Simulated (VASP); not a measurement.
# BaY (Fd-3m) in VASP: a series of runs, part 2 of 2

VASP 6.6.1. Earlier steps stand in the parts before.

## (3) Relaxation of cell and atoms, PBE

Input file INCAR:

```
PREC     = Accurate       # precision mode
ENCUT    = 600            # plane-wave cutoff, eV
EDIFF    = 1E-7           # SCF threshold, eV
ISMEAR   = 0              # smearing method
SIGMA    = 0.1            # smearing width, eV
LREAL    = F              # projectors in reciprocal space
LASPH    = T              # aspherical terms in the spheres
NELM     = 80             # most SCF steps
ALGO     = Normal         # electronic algorithm
ISIF     = 3              # what is computed and relaxed
LWAVE    = F              # write WAVECAR
LCHARG   = F              # write CHGCAR
GGA      = PE             # functional
IBRION   = 2              # ionic algorithm
NSW      = 90             # ionic steps
EDIFFG   = -0.04          # ionic threshold
```

Input file KPOINTS:

```
Automatic mesh
0
Gamma
  4 4 4
```

Input file POSCAR:

```
BaY
1.0
    0.0000000000      4.1055190176      4.1055190176
    4.1055190176      0.0000000000      4.1055190176
    4.1055190176      4.1055190176      0.0000000000
Ba Y
2 2
Direct
    0.5000000000      0.5000000000      0.5000000000
    0.7500000000      0.7500000000      0.7500000000
    0.0000000000      0.0000000000      0.0000000000
    0.2500000000      0.2500000000      0.2500000000
```

Potentials or basis: VASP PAW PBE potentials, release 64 (Ba_sv, Y_sv).

On the command line:

```
> cat potpaw_PBE.64/Ba_sv/POTCAR potpaw_PBE.64/Y_sv/POTCAR > POTCAR
> mpirun -np 1 vasp_std > vasp.out
```

OUTCAR:

```text
PREC = Accurate
   ENCUT = 600
   EDIFF = 1E-7
   ISMEAR = 0
   LREAL = F
   LASPH = T
   NELM = 80
   ISIF = 3
   GGA = PE
   IBRION = 2
   NSW = 90
   EDIFFG = -0.04

 ion  position               nearest neighbor table
   1  0.500  0.500  0.500-   2 3.56   4 3.56   4 3.56   4 3.56   4 3.56   2 3.56   2 3.56   2 3.56
                             3 4.11   3 4.11   3 4.11   3 4.11   3 4.11   3 4.11
   2  0.750  0.750  0.750-   1 3.56   3 3.56   1 3.56   1 3.56   1 3.56   3 3.56   3 3.56   3 3.56
                             4 4.11   4 4.11   4 4.11   4 4.11   4 4.11   4 4.11
   3  0.000  0.000  0.000-   2 3.56   4 3.56   2 3.56   2 3.56   2 3.56   4 3.56   4 3.56   4 3.56
                             1 4.11   1 4.11   1 4.11   1 4.11   1 4.11   1 4.11
   4  0.250  0.250  0.250-   1 3.56   3 3.56   3 3.56   3 3.56   3 3.56   1 3.56   1 3.56   1 3.56
                             2 4.11   2 4.11   2 4.11   2 4.11   2 4.11   2 4.11

  LATTYP: Found a face centered cubic cell.
 ALAT       =     8.2110380352

  Lattice vectors:

 A1 = (   0.0000000000,   4.1055190176,   4.1055190176)
[... 176 lines left out ...]

 k-point     1 :       0.0000    0.0000    0.0000
  band No.  band energies     occupation
      1     -39.4151      2.00000
      2     -39.3675      2.00000
      3     -24.4711      2.00000
      4     -24.0916      2.00000
      5     -19.4804      2.00000
      6     -19.4804      2.00000
[... 288 lines left out ...]
--------------------------------------- Ionic step        3  -------------------------------------------

 number of electron      42.0000000 magnetization

 Free energy of the ion-electron system (eV)
  ---------------------------------------------------
  ext. energy  EPLUGINS =         0.00000000
  ---------------------------------------------------
  free energy    TOTEN  =       -15.49993291 eV

  energy without entropy =      -15.46566014  energy(sigma->0) =      -15.48279652

 E-fermi :   2.5863     XC(G=0):  -8.5439

 val. band max:        2.5010674975   @ k =   0.5000   0.0000   0.0000
 cond. band min:       2.6006927551   @ k =   0.5000   0.0000   0.0000
 fundamental gap:      0.0996252576
 Fermi energy:         2.5863068267

 k-point     1 :       0.0000    0.0000    0.0000
  band No.  band energies     occupation
      1     -41.0644      2.00000
      2     -41.0477      2.00000
      3     -25.7494      2.00000
      4     -25.5840      2.00000
      5     -21.0333      2.00000
      6     -21.0333      2.00000
[... 244 lines left out ...]
  FREE ENERGIE OF THE ION-ELECTRON SYSTEM (eV)
  ---------------------------------------------------
  free  energy   TOTEN  =       -15.4999329110 eV

  energy  without entropy=      -15.4656601361  energy(sigma->0) =      -15.48279652

 reached required accuracy - stopping structural energy minimisation
```

OSZICAR:

```text
N       E                     dE             d eps       ncg     rms          rms(c)
DAV:   1     0.297830747660E+03    0.29783E+03   -0.22023E+04   400   0.172E+03
DAV:   2     0.343078096105E+01   -0.29440E+03   -0.29245E+03   593   0.344E+02
DAV:   3    -0.154217023583E+02   -0.18852E+02   -0.18458E+02   591   0.654E+01
[... 37 lines left out ...]
DAV:   9    -0.154999327995E+02    0.61285E-05   -0.34913E-05   489   0.261E-02    0.129E-02
DAV:  10    -0.154999322869E+02    0.51266E-06   -0.27610E-06   605   0.522E-03    0.120E-02
DAV:  11    -0.154999324858E+02   -0.19896E-06   -0.20210E-06   434   0.473E-03    0.123E-03
DAV:  12    -0.154999329355E+02   -0.44969E-06   -0.16355E-07   302   0.211E-03    0.101E-03
DAV:  13    -0.154999329110E+02    0.24511E-07   -0.21120E-08   201   0.700E-04
   3 F= -.15499933E+02 E0= -.15482797E+02  d E =-.647833E+00
```

CONTCAR:

```text
BaY
   1.00000000000000
    -0.0000000000000000    4.4321393458183893    4.4321393458183893
     4.4321393458183893   -0.0000000000000000    4.4321393458183893
     4.4321393458183893    4.4321393458183893   -0.0000000000000000
  Ba              Y
     2     2
Direct
     0.5000000000000000    0.5000000000000000    0.5000000000000000
     0.7500000000000000    0.7500000000000000    0.7500000000000000
     0.0000000000000000    0.0000000000000000    0.0000000000000000
     0.2500000000000000    0.2500000000000000    0.2500000000000000

  0.00000000E+00  0.00000000E+00  0.00000000E+00
  0.00000000E+00  0.00000000E+00  0.00000000E+00
  0.00000000E+00  0.00000000E+00  0.00000000E+00
  0.00000000E+00  0.00000000E+00  0.00000000E+00
```

Run time: 71 s. Hardware: 1 thread of Intel Xeon 6975P-C (Granite Rapids), shared host; peak memory 0.35 GiB.

Results:

```
Free energy                           : -15.4999 eV
Relaxed volume                        : 43.53 Å³/atom
Relaxed cell                          : a = 6.268 Å, b = 6.268 Å, c = 6.268 Å, α = 60.00°, β = 60.00°, γ = 60.00°
Space group after relaxing (to 0.1 Å) : Fd-3m (No. 227)
Energy gained by relaxing             : 162.0 meV/atom
Ionic steps                           : 3
Pressure after relaxing               : -0.1 GPa
Band gap on the k mesh                : zero (bands 21 and 22 overlap by 0.19 eV)
```

The path:
| step | energy change (eV) | largest force (eV/Å) | pressure (GPa) | volume (Å³) |
| --- | --- | --- | --- | --- |
| 1 | 0.0000 | 0.0000 | 6.89 | 138.40 |
| 2 | -0.6437 | 0.0000 | 0.42 | 170.39 |
| 3 | -0.6478 | 0.0000 | -0.06 | 174.13 |

Final structure:
```cif
data_structure
_symmetry_space_group_name_H-M 'P 1'
_symmetry_Int_Tables_number 1
_cell_length_a 6.2680
_cell_length_b 6.2680
_cell_length_c 6.2680
_cell_angle_alpha 60.000
_cell_angle_beta 60.000
_cell_angle_gamma 60.000
_cell_volume 174.13
loop_
_atom_site_label
_atom_site_type_symbol
_atom_site_fract_x
_atom_site_fract_y
_atom_site_fract_z
_atom_site_occupancy
Ba1 Ba 0.50000 0.50000 0.50000 1
Ba2 Ba 0.75000 0.75000 0.75000 1
Y1 Y 0.00000 0.00000 0.00000 1
Y2 Y 0.25000 0.25000 0.25000 1
```

Levels at points of the mesh, in eV from the Fermi level:
```csv
k point,band 19,band 20,band 21,band 22,band 23,band 24
"(0.00, 0.00, 0.00)",-1.15,0.02,0.02,0.02,0.20,0.20
"(0.50, 0.00, 0.00)",-0.42,-0.42,-0.09,0.01,0.01,0.40
"(0.50, 0.50, 0.00)",-1.00,-1.00,0.21,0.21,0.39,0.39
```

Caveat: the volume moved by over 15 % at a fixed basis, so the end points are rough; spin-orbit coupling is left out, which moves the levels of the heavy elements.

## (4) Single point, PBE

This run uses another cell than the first one, of 43.11 Å³/atom.

Input file INCAR:

```
PREC = Accurate ; ENCUT = 520
EDIFF = 1E-6 ; ISMEAR = 0
SIGMA = 0.1 ; LREAL = F
LASPH = T ; NELM = 80
ALGO = Fast ; ISIF = 2
LWAVE = F ; LCHARG = T
GGA = PE ; LELF = T
LVHAR = T ; NBANDS = 29
```

Input file KPOINTS:

```
Automatic mesh
0
Gamma
  10 10 10
```

Input file POSCAR:

```
BaY
1.0
    0.0000000000      4.4176103351      4.4176103351
    4.4176103351      0.0000000000      4.4176103351
    4.4176103351      4.4176103351      0.0000000000
Ba Y
2 2
Direct
    0.0000000000      0.0000000000      0.0000000000
    0.2500000000      0.2500000000      0.2500000000
    0.5000000000      0.5000000000      0.5000000000
    0.7500000000      0.7500000000      0.7500000000
```

Potentials or basis: VASP PAW PBE potentials, release 64 (Ba_sv, Y_sv).

On the command line:

```
> cat potpaw_PBE.64/Ba_sv/POTCAR potpaw_PBE.64/Y_sv/POTCAR > POTCAR
> mpirun -np 1 vasp_std > vasp.out
```

OUTCAR:

```text
PREC = Accurate
   ENCUT = 520
   EDIFF = 1E-6
   ISMEAR = 0
   LREAL = F
   LASPH = T
   NELM = 80
   ISIF = 2
   GGA = PE

 ion  position               nearest neighbor table
   1  0.000  0.000  0.000-   4 3.83   4 3.83   4 3.83   2 3.83   2 3.83   2 3.83   4 3.83   2 3.83
                             3 4.42   3 4.42   3 4.42   3 4.42   3 4.42   3 4.42
   2  0.250  0.250  0.250-   1 3.83   1 3.83   1 3.83   3 3.83   3 3.83   3 3.83   3 3.83   1 3.83
                             4 4.42   4 4.42   4 4.42   4 4.42   4 4.42   4 4.42
[... 977 lines left out ...]
  -------------------------------------------------------------------------------------
  Total        0.1636229      0.1636229      0.1636229      0.0000000     -0.0000000     -0.0000000
  in kB        1.5204159      1.5204159      1.5204159      0.0000000     -0.0000000     -0.0000000
  external PRESSURE =       1.5204159 kB  Pullay stress =       0.0000000 kB

 VOLUME and BASIS-vectors are now :
 -----------------------------------------------------------------------------
  energy-cutoff  :      520.00
  volume of cell :      172.42
      direct lattice vectors                 reciprocal lattice vectors
     0.000000000  4.417610335  4.417610335    -0.113183364  0.113183364  0.113183364
     4.417610335  0.000000000  4.417610335     0.113183364 -0.113183364  0.113183364
     4.417610335  4.417610335  0.000000000     0.113183364  0.113183364 -0.113183364

 POSITION                                       TOTAL-FORCE (eV/Angst)
 -----------------------------------------------------------------------------------
      0.00000      0.00000      0.00000        -0.000000     -0.000000     -0.000000
      2.20881      2.20881      2.20881         0.000000      0.000000      0.000000
      4.41761      4.41761      4.41761         0.000000     -0.000000     -0.000000
      6.62642      6.62642      6.62642        -0.000000     -0.000000      0.000000
 -----------------------------------------------------------------------------------
    total drift:                               -0.000000     -0.000000     -0.000000

  FREE ENERGIE OF THE ION-ELECTRON SYSTEM (eV)
  ---------------------------------------------------
  free  energy   TOTEN  =       -15.4931188923 eV

  energy  without entropy=      -15.4608689317  energy(sigma->0) =      -15.47699391
```

It took 10 min on 1 thread of Intel Xeon 6975P-C (Granite Rapids), shared host; peak memory 0.5 GiB.

What came out:

| Item | Value |
| --- | --- |
| Free energy | -15.4931 eV |
| Pressure | 0.2 GPa |
| Band gap on the k mesh | zero (bands 21 and 22 overlap by 0.19 eV) |

Levels at points of the mesh, in eV from the Fermi level:
| k point | band 19 | band 20 | band 21 | band 22 | band 23 | band 24 |
| --- | --- | --- | --- | --- | --- | --- |
| (0.00, 0.00, 0.00) | -1.17 | 0.02 | 0.02 | 0.02 | 0.21 | 0.21 |
| (0.50, 0.00, 0.00) | -0.42 | -0.42 | -0.08 | 0.02 | 0.02 | 0.40 |
| (0.50, 0.50, 0.00) | -1.00 | -1.00 | 0.20 | 0.20 | 0.39 | 0.39 |

Caveat: spin-orbit coupling is left out, which moves the levels of the heavy elements.

## (5) Overview

| task | cell | k mesh | cutoff (eV) | gap on the mesh (eV) | pressure (GPa) |
| --- | --- | --- | --- | --- | --- |
| single point | a = 5.806 Å, angles 60.0°, 4 atoms | 4 × 4 × 4 | 520 | none | 6.9 |
| relaxation of cell and atoms | relaxed from a = 5.806 Å, angles 60.0°, 4 atoms | 4 × 4 × 4 | 600 | none | -0.1 |
| single point | a = 6.247 Å, angles 60.0°, 4 atoms | 10 × 10 × 10 | 520 | none | 0.2 |

Alike in all rows: level PBE; potentials or basis VASP PAW PBE potentials, release 64 (Ba_sv, Y_sv); no spin polarisation; smearing gaussian 0.1 eV.

Caveats: spin-orbit coupling is left out, which moves the levels of the heavy elements; the cell stands under pressure (at least some runs); the volume moved by over 15 % at a fixed basis, so the end points are rough (at least some runs).

Absolute energies hang on the potentials; compare differences alone.

The gap in the log of VASP goes by the Fermi energy; the results here count the filled bands.